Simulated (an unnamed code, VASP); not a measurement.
# Two plane-wave programs on SiSb3

```xyz
8
Lattice="6.3613 0.0000 0.0000 -3.1807 5.5091 0.0000 0.0000 0.0000 6.7794" Properties=species:S:1:pos:R:3 pbc="T T T"
Sb   -0.9860    2.0384    1.6948
Sb    4.1031    0.1653    5.0845
Sb    1.9084    3.6360    1.6948
Sb    4.1667    3.4707    5.0845
Sb   -0.9224    5.3438    1.6948
Sb    1.2723    1.8731    5.0845
Si   -0.0003    3.6729    1.6948
Si    3.1804    1.8362    5.0845
```

Alike in both runs: task relaxation of cell and atoms; functional PBEsol; k mesh 3 × 3 × 3; occupations gaussian, width 0.2864 eV; no spin polarisation.

|  | VASP | unnamed code |
| --- | --- | --- |
| version | VASP 6.6.1 | unnamed code |
| potentials or method | VASP PAW PBE potentials, release 64 (Sb, Si), cutoff 600 eV | PAW plane waves |
| valence electrons in the cell | 38 | 98 |

|  | VASP | unnamed code | unnamed code less VASP |
| --- | --- | --- | --- |
| gap on the k mesh at the Fermi level, each at its own relaxed structure (eV) | none | none | - |
| relaxed volume (Å³/atom) | 23.90 | 23.92 | +0.021 |
| relaxed length of the cell vector where the two differ most in proportion (Å) | 5.296 | 5.299 | +0.0025 |

VASP's potentials were made for PBE, not for PBEsol. A gap of «none» marks a metal or a gap that the smearing closes. VASP's potentials hold 38 valence electrons a cell and the unnamed code's 98, so a difference there can come from the potentials and not from the codes. The unnamed code's warnings: structure snapped to symmetry.

The k mesh is coarse, so the values compare programs but aren't converged. Neither program's run includes spin-orbit coupling. Noted on VASP's run: the volume moved by over 15 %.

How long it took:

- unnamed code: 78 s of wall time on 1 thread of an Arm Neoverse V2, started by `dft run input.yaml --threads 1 --pin off --max-ram 2560MiB --backend cpu --events-out ev --progress --plain --runs-dir out`.

Each run was timed once on a host shared with other jobs, which can slow it. The unnamed code's time covers its whole relaxation, of 13 steps. The unnamed code was a development build. These times show the scale of the cost.
